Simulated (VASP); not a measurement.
Wanted: the native input for a VASP 6.6.1 run.

```
Task                   : relaxation of cell and atoms
Functional             : PBE
Potentials or basis    : VASP PAW PBE potentials, release 64 (Ti_sv, Si)
Cutoff                 : 500 eV
k mesh                 : 12 × 12 × 10
Occupations            : gaussian, width 0.1 eV
Spin                   : no spin polarisation
Dipole correction      : no
Further INCAR settings : ALGO = Normal; EDIFF = 1e-07; IBRION = 2; EDIFFG = -0.01; NSW = 100; ISIF = 3
```

The structure of TiSi2 lies in POSCAR:

```
TiSi2
1.0
    1.7651050100     -6.7592816400      0.0000000000
    1.7651050100      6.7592816400      0.0000000000
    0.0000000000      0.0000000000      3.5651738600
Ti Si
2 4
Direct
    0.8968819400      0.1031180800      0.7500000000
    0.1031180800      0.8968819400      0.2500000000
    0.5582514400      0.4417485600      0.7500000000
    0.4417485600      0.5582514400      0.2500000000
    0.2496851800      0.7503148300      0.7500000000
    0.7503148300      0.2496851800      0.2500000000
```

One way to write it, as run:

INCAR

```
ALGO = Normal
EDIFF = 1E-7
EDIFFG = -0.01
ENCUT = 500
GGA = PE
GGA_COMPAT = F
IBRION = 2
ISIF = 3
ISMEAR = 0
LASPH = T
LCHARG = F
LREAL = F
LWAVE = F
NELM = 120
NELMIN = 4
NSW = 100
PREC = Accurate
SIGMA = 0.1
```

KPOINTS

```
k-points
0
Gamma
  12 12 10
```

Potentials or basis: VASP PAW PBE potentials, release 64 (Ti_sv, Si).

The run is started by

```bash
$ cat potpaw_PBE.64/Ti_sv/POTCAR potpaw_PBE.64/Si/POTCAR > POTCAR
$ mpirun -np 1 vasp_std > vasp.out
```

Results of the run:

```json
{
  "Relaxed volume": "14.35 Å³/atom",
  "Relaxed cell": "a = 7.013 Å, b = 7.013 Å, c = 3.578 Å, α = 90.00°, β = 90.00°, γ = 150.71°",
  "Space group after relaxing (to 0.1 Å)": "Cmcm (No. 63)",
  "Energy gained by relaxing": "1.3 meV/atom",
  "Ionic steps": "5",
  "Pressure after relaxing": "0.0 GPa",
  "Largest force after relaxing": "0.008 eV/Å",
  "Band gap on the k mesh": "zero (bands 20 and 21 overlap by 1.00 eV)"
}
```

Wall time 82 min on 1 thread of Oxide Virtual Turin-like Processor (shared host), peak memory 0.57 GiB.
